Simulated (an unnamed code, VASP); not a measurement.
# BAs: VASP beside the unnamed code

Contents of INCAR:

```
SYSTEM = BAs
  ALGO = Normal
  EDIFF = 1E-6
  EDIFFG = -0.01
  ENCUT = 600
  GGA = PS
  IBRION = 2
  ISIF = 3
  ISMEAR = -1
  LASPH = .True.
  LCHARG = .False.
  LREAL = .False.
  LWAVE = .False.
  NELM = 60
  NSW = 80
  PREC = Accurate
  SIGMA = 0.02
```

The input KPOINTS:

```
k-points
0
Gamma
  10 10 10
  0 0 0
```

POSCAR

```
BAs
1.0
    0.0000000000      2.3885000000      2.3885000000
    2.3885000000      0.0000000000      2.3885000000
    2.3885000000      2.3885000000      0.0000000000
B As
1 1
Direct
    0.0000000000      0.0000000000      0.0000000000
    0.2500000000      0.2500000000      0.2500000000
```

Input for the unnamed code:

```yaml
crystal:
  lattice:
    - [0.0, 2.3885, 2.3885]
    - [2.3885, 0.0, 2.3885]
    - [2.3885, 2.3885, 0.0]
  atoms:
    - { symbol: B, position: [0.0, 0.0, 0.0] }
    - { symbol: As, position: [0.25, 0.25, 0.25] }
  symmetry: { tolerance: 0.0003 }
hamiltonian:
  xc: pbesol
  pseudopotentials: { kind: paw, paw: { folder: soft_1 } }
basis:
  ecutwfc: 420
magnetization:
  spin_polarized: false
scf:
  occupations: { method: fermi_dirac, width: 0.02 }
kpoints:
  mp_grid: { grid: [10, 10, 10], shift: [0, 0, 0] }
output:
  forces: true
  stress: true
  eigenvalues: true
relax:
  max_steps: 60
  cell: {}
```

Alike in both runs: task relaxation of cell and atoms; functional PBEsol; k mesh 10 × 10 × 10; occupations fermi-dirac, width 0.02 eV; no spin polarisation.

|  | VASP | unnamed code |
| --- | --- | --- |
| version | VASP 6.6.1 | unnamed code |
| potentials or method | VASP PAW PBE potentials, release 64 (B, As) | PAW plane waves |
| plane-wave cutoff (eV) | 600 | 420 |
| valence electrons in the cell | 8 | 18 |

```tsv
	VASP	unnamed code	unnamed code less VASP
gap on the k mesh at the Fermi level, each at its own relaxed structure (eV)	1.08	1.08	+0.003
relaxed volume (Å³/atom)	13.63	13.55	-0.079
relaxed length of the cell vector where the two differ most in proportion (Å)	3.378	3.371	-0.0066
```

VASP's potentials were made for PBE, not for PBEsol, and the unnamed code warns of the same on its side. VASP's potentials hold 8 valence electrons a cell and the unnamed code's 18, so a difference there can come from the potentials and not from the codes.

Noted on VASP's run: the relaxation stopped at its first step, so nothing moved.

Run times:

|  | VASP | unnamed code |
| --- | --- | --- |
| wall time | not given | 4.6 s |
| run on | 1 core | 2 threads |
| processor | Intel Xeon 6975P-C (Granite Rapids) | Arm Neoverse V1 |
| launch command | `mpirun -np 1 vasp_std > vasp.out` | `dft run input.yaml --threads 2 --pin off --max-ram 5632MiB --backend cpu --events-out ev --progress --plain --runs-dir out` |

Each run was timed once on a host shared with other jobs, which can slow it. The unnamed code's time covers its whole relaxation, of 4 steps. The unnamed code was a development build. These times show the scale of the cost.
